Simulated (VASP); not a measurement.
Here is a VASP 6.6.1 calculation.

The input INCAR:

```
SYSTEM = BeSe2
PREC     = Accurate       ! precision mode
ENCUT    = 600            ! plane-wave cutoff, eV
EDIFF    = 1E-7           ! SCF threshold, eV
ISMEAR   = 0              ! smearing method
SIGMA    = 0.2            ! smearing width, eV
LREAL    = .False.        ! projectors in reciprocal space
LASPH    = .True.         ! aspherical terms in the spheres
NELM     = 120            ! most SCF steps
ALGO     = Normal         ! electronic algorithm
ISIF     = 3              ! what is computed and relaxed
LWAVE    = .False.        ! write WAVECAR
LCHARG   = .False.        ! write CHGCAR
GGA      = PE             ! functional
IBRION   = 2              ! ionic algorithm
NSW      = 36             ! ionic steps
EDIFFG   = -0.08          ! ionic threshold
GGA_COMPAT= .False.      
NELMIN   = 4
```

The input KPOINTS:

```
Automatic mesh
0
Gamma
  6 6 4
  0 0 0
```

The input POSCAR:

```
BeSe2
1.0
    3.7605028600      0.0000000000      0.0000000000
   -1.8802514300      3.2566910100      0.0000000000
    0.0000000000      0.0000000000      5.0614042400
Be Se
1 2
Direct
    0.3333333300      0.6666666700      0.2264188900
    0.6666666700      0.3333333300      0.4121547700
    0.6666666700      0.3333333300      0.8936616700
```

Potentials or basis: VASP PAW PBE potentials, release 64 (Be, Se).

Launch:

```console
$ cat potpaw_PBE.64/Be/POTCAR potpaw_PBE.64/Se/POTCAR > POTCAR
$ mpirun -np 1 vasp_std > vasp.out
```

Problem. Estimate the relaxed volume.

Solution. 19.55 Å³/atom.

Problem. Estimate the band gap on the k mesh.

Solution. Zero (bands 7 and 8 overlap by 2.36 eV).

Problem. Estimate the space group after relaxing (to 0.1 Å).

Solution. P-6m2 (No. 187).

The path:
| step | energy change (eV) | largest force (eV/Å) | pressure (GPa) | volume (Å³) |
| --- | --- | --- | --- | --- |
| 1 | 0.0000 | 0.9605 | 1.08 | 61.99 |
| 2 | -0.2386 | 0.6983 | -4.09 | 62.80 |
| 3 | -0.2902 | 0.6169 | -3.27 | 62.62 |
| 4 | -0.3460 | 0.4786 | 0.12 | 59.22 |
| 5 | -0.3465 | 0.4924 | 0.48 | 58.92 |
| 6 | -0.3638 | 0.4363 | 0.44 | 58.78 |
| 7 | -0.4024 | 0.2725 | 0.48 | 58.37 |
| 8 | -0.4149 | 0.4418 | 1.55 | 57.55 |
| 9 | -0.4213 | 0.2953 | 0.95 | 57.88 |
| 10 | -0.4017 | 0.4339 | -2.35 | 59.90 |
| 11 | -0.4257 | 0.0512 | -0.10 | 58.46 |
| 12 | -0.4266 | 0.0254 | -0.22 | 58.66 |

Timing: the PBE cell relaxation behind this (3 atoms in its input) needed 6.5 min on one MPI rank of Intel Xeon 8481C. The host was shared, so the time is rough.
